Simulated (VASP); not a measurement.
# BeRhS3 (Pm-3m) in VASP: single point with PBE

Aim: the single point of BeRhS3 with PBE.

Program: VASP 6.6.1. These are calculated values, not measurements. Logs are shortened: lines on timing, memory, paths and dates and some standing lists are left out, and cuts for length are marked.

### Step 1. The cell of the first run

Symmetry: Pm-3m, No. 221, cubic system. Conventional cell: a = 4.223 Å, b = 4.223 Å, c = 4.223 Å, α = 90.00°, β = 90.00°, γ = 90.00°. Within 2.8 Å of Be (site symmetry m-3m) lie 6 S at 2.11 Å. Rh (site symmetry m-3m) has 12 S at 2.99 Å and 8 Be at 3.66 Å within 3.9 Å. S (site symmetry 4/mmm) has 2 Be at 2.11 Å within 2.8 Å.

### Step 2. Single point, PBE

File POSCAR:

```
BeRhS3
1.0
    4.2231060790      0.0000000000      0.0000000000
    0.0000000000      4.2231060790      0.0000000000
    0.0000000000      0.0000000000      4.2231060790
Be Rh S
1 1 3
Direct
    0.5000000000      0.5000000000      0.5000000000
    0.0000000000      0.0000000000      0.0000000000
    0.5000000000      0.0000000000      0.5000000000
    0.0000000000      0.5000000000      0.5000000000
    0.5000000000      0.5000000000      0.0000000000
```

File INCAR.step1:

```
SYSTEM = BeRhS3
PREC = Accurate ; ENCUT = 520
EDIFF = 1E-6 ; ISMEAR = 0
SIGMA = 0.1 ; LREAL = .False.
LASPH = .True. ; NELM = 100
ALGO = Normal ; ISIF = 2
LWAVE = .False. ; LCHARG = .True.
LMAXMIX = 4 ; GGA = PE
NBANDS = 26
```

File KPOINTS.step1:

```
regular mesh
0
Gamma
  10 10 10
  0 0 0
```

File INCAR.step2:

```
SYSTEM = BeRhS3
PREC = Accurate ; ENCUT = 520
EDIFF = 1E-6 ; ISMEAR = -5
SIGMA = 0.1 ; LREAL = .False.
LASPH = .True. ; NELM = 100
ALGO = Normal ; ISIF = 2
LWAVE = .False. ; LCHARG = .False.
LMAXMIX = 4 ; GGA = PE
LORBIT = 10 ; NEDOS = 2001
ICHARG = 11
```

File KPOINTS.step2:

```
regular mesh
0
Gamma
  15 15 15
  0 0 0
```

Potentials or basis: VASP PAW PBE potentials, release 64 (Be, Rh_pv, S).

Command:

```sh
> cat potpaw_PBE.64/Be/POTCAR potpaw_PBE.64/Rh_pv/POTCAR potpaw_PBE.64/S/POTCAR > POTCAR
> cp INCAR.step1 INCAR
> cp KPOINTS.step1 KPOINTS
> mpirun -np 1 vasp_std > vasp.out
> cp INCAR.step2 INCAR
> cp KPOINTS.step2 KPOINTS
> mpirun -np 1 vasp_std > vasp.out
```

OUTCAR:

```text
SYSTEM = BeRhS3
   PREC = Accurate
   ENCUT = 520
   EDIFF = 1E-6
   ISMEAR = -5
   LREAL = .False.
   LASPH = .True.
   NELM = 100
   ISIF = 2
   GGA = PE
   LORBIT = 10
   ICHARG = 11

 ion  position               nearest neighbor table
   1  0.500  0.500  0.500-   3 2.11   4 2.11   5 2.11   5 2.11   3 2.11   4 2.11
   2  0.000  0.000  0.000-   3 2.99   4 2.99   5 2.99   3 2.99   4 2.99   4 2.99   5 2.99   4 2.99
                             3 2.99   5 2.99   3 2.99   5 2.99
   3  0.500  0.000  0.500-   1 2.11   1 2.11   2 2.99   2 2.99   2 2.99   2 2.99
   4  0.000  0.500  0.500-   1 2.11   1 2.11   2 2.99   2 2.99   2 2.99   2 2.99
   5  0.500  0.500  0.000-   1 2.11   1 2.11   2 2.99   2 2.99   2 2.99   2 2.99

  LATTYP: Found a simple cubic cell.
 ALAT       =     4.2231060790

  Lattice vectors:

 A1 = (   4.2231060790,   0.0000000000,   0.0000000000)
 A2 = (   0.0000000000,   4.2231060790,   0.0000000000)
 A3 = (   0.0000000000,   0.0000000000,   4.2231060790)

Analysis of symmetry for initial positions (statically):
=====================================================================
 Subroutine PRICEL returns:
 Original cell was already a primitive cell.

 Routine SETGRP: Setting up the symmetry group for a
 simple cubic supercell.

 Subroutine GETGRP returns: Found 48 space group operations
 (whereof 48 operations were pure point group operations)
 out of a pool of 48 trial point group operations.

The static configuration has the point symmetry O_h .

Analysis of symmetry for dynamics (positions and initial velocities):
=====================================================================
 Subroutine PRICEL returns:
 Original cell was already a primitive cell.

 Routine SETGRP: Setting up the symmetry group for a
 simple cubic supercell.

 Subroutine GETGRP returns: Found 48 space group operations
 (whereof 48 operations were pure point group operations)
 out of a pool of 48 trial point group operations.

The dynamic configuration has the point symmetry O_h .

 Subroutine INISYM returns: Found 48 space group operations
 (whereof 48 operations are pure point group operations),
 and found     1 'primitive' translations

----------------------------------------------------------------------------------------

                                     Primitive cell

  volume of cell :      75.3175

  direct lattice vectors                    reciprocal lattice vectors
[... 100 lines left out ...]
   NFREE  =      0    steps in history (QN), initial steepest desc. (CG)
   ISIF   =      2    stress and relaxation
   ISYM   =      2    0-nonsym 1-usesym 2-fastsym
   POTIM  = 0.5000    time-step for ionic-motion
   TEBEG  =    0.0;   TEEND  =   0.0 temperature during run
   PSTRESS=    0.0 pullay stress
   NELECT =      35.0000    total number of electrons
   NUPDOWN=      -1.0000    fix difference up-down
   EMIN   =  10.00;   EMAX   =-10.00  energy-range for DOS
   EFERMI =   0.00;   METHOD = LEGACY
   ISMEAR =    -5;   SIGMA  =   0.10  broadening in eV -4-tet -1-fermi 0-gaus
   EFERMI_NEDOS =   21; number of points for ismear=-14 and -15
   IALGO  =     38    algorithm
   IMIX   =      4    mixing-type and parameters
     AMIX     =   0.40;   BMIX     =  1.00
     AMIX_MAG =   1.60;   BMIX_MAG =  1.00
  volume/ion in A,a.u.               =      15.06       101.65
  Fermi-wavevector in a.u.,A,eV,Ry     =   1.268038  2.396244 21.877077  1.607920
  Thomas-Fermi vector in A             =   2.401154
   LORBIT       =     10    0 simple, 1 ext, 2 COOP (PROOUT), +10 PAW based schemes
   GGA     = PE    functional components
   LHFCALC =     F    Hartree Fock is set to
   AEXX    =    0.0000 exact exchange contribution
   IVDW    =     0    specifies the selected vdW correction
   LEPSILON=     F    determine dielectric tensor
   LRPA    =     F    only Hartree local field effects (RPA)
 non-spin polarized calculation
 Fermi weights with tetrahedron method with Bloechl corrections
  energy-cutoff  :      520.00
  volume of cell :       75.32
 maximum number of plane-waves:      2043
 NGX is ok and might be reduce to    32

 number of electron      34.9999996 magnetization

 Free energy of the ion-electron system (eV)
  ---------------------------------------------------
  ext. energy  EPLUGINS =         0.00000000
  ---------------------------------------------------
  free energy    TOTEN  =       -20.68124784 eV

  energy without entropy =      -20.68124784  energy(sigma->0) =      -20.68124784

 E-fermi :   7.1273     XC(G=0): -11.1326

 val. band max:        7.1391253749   @ k =   0.2667   0.2667   0.0000
 cond. band min:       7.0463020289   @ k =   0.0000   0.0000   0.0000
 fundamental gap:     -0.0928233461
 Fermi energy:         7.1272694943

 k-point     1 :       0.0000    0.0000    0.0000
  band No.  band energies     occupation
      1     -38.7185      2.00000
      2     -38.7185      2.00000
      3     -38.7185      2.00000
      4      -8.4212      2.00000
      5      -4.3982      2.00000
      6      -4.3982      2.00000
[... 565 lines left out ...]
     20       7.5564      0.00000
     21       9.6484      0.00000

 [... further k-points ...]
[... 5 lines left out ...]
  --------------------------------------------------------------------------------------
  -------------------------------------------------------------------------------------
  Total       -0.1594158     -0.1594158     -0.1594158     -0.0000000      0.0000000     -0.0000000
  in kB       -3.3911413     -3.3911413     -3.3911413     -0.0000000      0.0000000     -0.0000000
  external PRESSURE =      -3.3911413 kB  Pullay stress =       0.0000000 kB

 VOLUME and BASIS-vectors are now :
 -----------------------------------------------------------------------------
  energy-cutoff  :      520.00
  volume of cell :       75.32
      direct lattice vectors                 reciprocal lattice vectors
     4.223106079  0.000000000  0.000000000     0.236792536  0.000000000  0.000000000
     0.000000000  4.223106079  0.000000000     0.000000000  0.236792536  0.000000000
     0.000000000  0.000000000  4.223106079     0.000000000  0.000000000  0.236792536

 POSITION                                       TOTAL-FORCE (eV/Angst)
 -----------------------------------------------------------------------------------
      2.11155      2.11155      2.11155         0.000000      0.000000      0.000000
      0.00000      0.00000      0.00000         0.000000      0.000000      0.000000
      2.11155      0.00000      2.11155         0.000000      0.000000      0.000000
      0.00000      2.11155      2.11155         0.000000      0.000000      0.000000
      2.11155      2.11155      0.00000         0.000000      0.000000      0.000000
 -----------------------------------------------------------------------------------
    total drift:                                0.000000     -0.000000     -0.000000

  FREE ENERGIE OF THE ION-ELECTRON SYSTEM (eV)
  ---------------------------------------------------
  free  energy   TOTEN  =       -20.6812478439 eV

  energy  without entropy=      -20.6812478439  energy(sigma->0) =      -20.68124784

 total charge

# of ion       s       p       d       tot
------------------------------------------
    1        0.381   0.733   0.000   1.113
    2        0.163   6.082   7.130  13.376
    3        1.394   2.241   0.000   3.635
    4        1.394   2.241   0.000   3.635
    5        1.394   2.241   0.000   3.635
--------------------------------------------------
tot          4.726  13.538   7.130  25.395
```

OUTCAR.step1:

```text
SYSTEM = BeRhS3
   PREC = Accurate
   ENCUT = 520
   EDIFF = 1E-6
   ISMEAR = 0
   LREAL = .False.
[... 931 lines left out ...]
      2.11155      0.00000      2.11155         0.000000      0.000000      0.000000
      0.00000      2.11155      2.11155         0.000000      0.000000      0.000000
      2.11155      2.11155      0.00000         0.000000      0.000000      0.000000
 -----------------------------------------------------------------------------------
    total drift:                                0.000000     -0.000000     -0.000000

  FREE ENERGIE OF THE ION-ELECTRON SYSTEM (eV)
  ---------------------------------------------------
  free  energy   TOTEN  =       -20.6925496973 eV

  energy  without entropy=      -20.6737530965  energy(sigma->0) =      -20.68315140
```

Run time: 2.2 min. Hardware: 1 thread of Intel Xeon Platinum 8488C (Sapphire Rapids), shared host; peak memory 0.31 GiB.

Results:

```
Valence electrons inside the program's atomic spheres : Be 1.11; Rh 13.38; S 3.63
```

Caveat: the highest band is partly filled, so the run has too few bands.
